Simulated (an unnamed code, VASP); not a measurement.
C: VASP beside the unnamed code

```xyz
63
Lattice="7.1400 0.0000 0.0000 0.0000 7.1400 0.0000 0.0000 0.0000 7.1400" Properties=species:S:1:pos:R:3 pbc="T T T"
C     3.5714    0.0014    0.0029
C     4.4664    0.8964    0.8964
C     5.3550    1.7850    0.0000
C     6.2436    2.6736    0.8964
C     5.3572    0.0124    1.7974
C    -0.0014    0.0014   -0.0029
C     0.8994    0.8890    0.8856
C     1.7850    1.7850    0.0000
C     2.6706    2.6810    0.8856
C     3.5714    3.5686   -0.0029
C     4.4590    4.4694    0.8856
C     5.3550    5.3550    0.0000
C     6.2510    6.2406    0.8856
C     1.7879    0.0014    1.7864
C     2.6814    0.8964    2.6814
C     3.5824    1.7872    1.7974
C     4.3924    2.7476    2.6074
C     5.3528    3.5576    1.7974
C     6.2436    4.4586    2.6814
C     3.5824    0.0124    3.5722
C     4.3924    0.8224    4.5326
C     6.3176    0.8224    2.6074
C     6.3176    2.7476    4.5326
C     5.3528    0.0124    5.3426
C     6.2436    0.8964    6.2436
C    -0.0014    3.5686    0.0029
C     0.8916    4.4616    0.8934
C     1.7850    5.3550    0.0000
C     2.6784    6.2484    0.8934
C    -0.0124    1.7828    1.7974
C     0.8886    2.6736    2.6814
C     1.7821    3.5686    1.7864
C     2.6706    4.4694    2.6740
C     3.5714    5.3579    1.7864
C     4.4664    6.2514    2.6814
C    -0.0124    0.0124    3.5678
C     0.8886    0.8964    4.4586
C     1.7850    1.7850    3.5700
C     2.6814    2.6736    4.4586
C     3.5824    3.5576    3.5678
C     4.4664    4.4586    4.4586
C     5.3550    5.3550    3.5700
C     6.2436    6.2514    4.4586
C     1.7821    0.0014    5.3536
C     2.6706    0.8890    6.2544
C     3.5824    1.7828    5.3426
C     4.4664    2.6736    6.2436
C     5.3572    3.5576    5.3426
C     6.2510    4.4694    6.2544
C    -0.0014    5.3521    1.7864
C     0.8994    6.2406    2.6740
C    -0.0124    3.5576    3.5722
C     0.8994    4.4694    4.4660
C     1.7850    5.3550    3.5700
C     2.6706    6.2406    4.4660
C    -0.0124    1.7872    5.3426
C     0.8994    2.6810    6.2544
C     1.7879    3.5686    5.3536
C     2.6784    4.4616    6.2466
C     3.5714    5.3521    5.3536
C     4.4590    6.2406    6.2544
C    -0.0014    5.3579    5.3536
C     0.8916    6.2484    6.2466
```

Alike in both runs: functional PBE; k mesh 2 × 2 × 2; occupations gaussian, width 0.05 eV; no spin polarisation.

The unnamed code relaxed the structure, and its values are those at the end. VASP's run is a single point on that final structure, the one shown.

|  | VASP | unnamed code |
| --- | --- | --- |
| version | VASP 6.6.1 | unnamed code |
| potentials or method | VASP PAW PBE potentials, release 64 (C) | scalar-relativistic, plane waves, PAW |
| plane-wave cutoff (eV) | 520 | 420 |
| valence electrons in the cell | 252 | 252 |

The unnamed code gave:

* rms of the force components (eV/Å): 0.010

Question: What did VASP give for the same quantities?

Answer: rms of the force components (eV/Å): 0.014.

The k mesh is coarse, so the values compare programs but aren't converged.

Time and hardware:

- unnamed code: 15 s of wall time on 4 threads of an Arm Neoverse V1, started by `dft run input.yaml --threads 4 --pin off --max-ram 10240MiB --backend cpu --events-out ev --progress --plain --runs-dir out`.

Each time is that of a single run on a host shared with other jobs, which can slow it. The unnamed code's time covers its whole relaxation, of 4 steps. The unnamed code was a development build. These times show the scale of the cost.
